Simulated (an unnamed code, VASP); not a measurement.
Two plane-wave programs on Sc3B2N

The input INCAR:

```
SYSTEM = Sc3B2N
  PREC = Accurate
  ENCUT = 520
  EDIFF = 1E-6
  ISMEAR = 0
  SIGMA = 0.1
  LREAL = .False.
  LASPH = .True.
  NELM = 60
  ALGO = Fast
  ISIF = 2
  LWAVE = .False.
  LCHARG = .False.
  GGA = PE
  NBANDS = 31
```

Contents of KPOINTS:

```
Automatic mesh
0
Gamma
  6 6 6
  0 0 0
```

File POSCAR:

```
Sc3B2N
1.0
   -2.5384176800      2.5384176800      3.6603855400
    2.5384176800     -2.5384176800      3.6603855400
    2.5384176800      2.5384176800     -3.6603855400
Sc B N
3 2 1
Direct
    0.5000000000      0.0000000000      0.5000000000
    0.0000000000      0.5000000000      0.5000000000
    0.5000000000      0.5000000000      0.0000000000
    0.8242127600      0.8242127600      0.0000000000
    0.1757872400      0.1757872400      0.0000000000
    0.0000000000      0.0000000000      0.0000000000
```

Input for the unnamed code:

```yaml
crystal:
  lattice:
    - [-2.53841768, 2.53841768, 3.66038554]
    - [2.53841768, -2.53841768, 3.66038554]
    - [2.53841768, 2.53841768, -3.66038554]
  atoms:
    - { symbol: Sc, position: [0.5, 0.0, 0.5] }
    - { symbol: Sc, position: [0.0, 0.5, 0.5] }
    - { symbol: Sc, position: [0.5, 0.5, 0.0] }
    - { symbol: B, position: [0.82421276, 0.82421276, 0.0] }
    - { symbol: B, position: [0.17578724, 0.17578724, 0.0] }
    - { symbol: "N", position: [0.0, 0.0, 0.0] }
basis:
  ecutwfc: 420
kpoints:
  mp_grid: { grid: [6, 6, 6] }
hamiltonian:
  xc: pbe
scf:
  occupations: { method: gaussian, width: 0.1 }
  lower_state_search: "off"
output:
  forces: true
  stress: true
  eigenvalues: true
```

Alike in both runs: task single point; functional PBE; k mesh 6 × 6 × 6; occupations gaussian, width 0.1 eV; no spin polarisation.

|  | VASP | unnamed code |
| --- | --- | --- |
| version | VASP 6.6.1 | unnamed code |
| potentials or method | VASP PAW PBE potentials, release 64 (Sc_sv, B, N) | scalar-relativistic, plane waves, PAW |
| plane-wave cutoff (eV) | 520 | 420 |
| valence electrons in the cell | 44 | 44 |

|  | VASP | unnamed code | unnamed code less VASP |
| --- | --- | --- | --- |
| gap on the k mesh at the Fermi level (eV) | none | none | - |
| pressure (GPa) | 7.4 | 7.3 | -0.15 |
| traceless stress, the component that is largest in VASP (GPa) | 5.19 | 5.27 | +0.086 |
| rms of the force components (eV/Å) | 1.744 | 1.745 | +0.0007 |

Atom by atom the forces differ by 0.001 eV/Å (rms over components). A gap of «none» marks a metal or a gap that the smearing closes.

How long it took:

- unnamed code: 2.5 s of wall time on 1 thread of an Intel Xeon 6975P-C (Granite Rapids), started by `dft run input.yaml --threads 1 --pin off --max-ram 2560MiB --backend cpu --events-out ev --progress --plain --runs-dir out`.

Each run was timed once on a host shared with other jobs, which can slow it. A time includes anything else that the run computed. The unnamed code was a development build. These times show the scale of the cost.
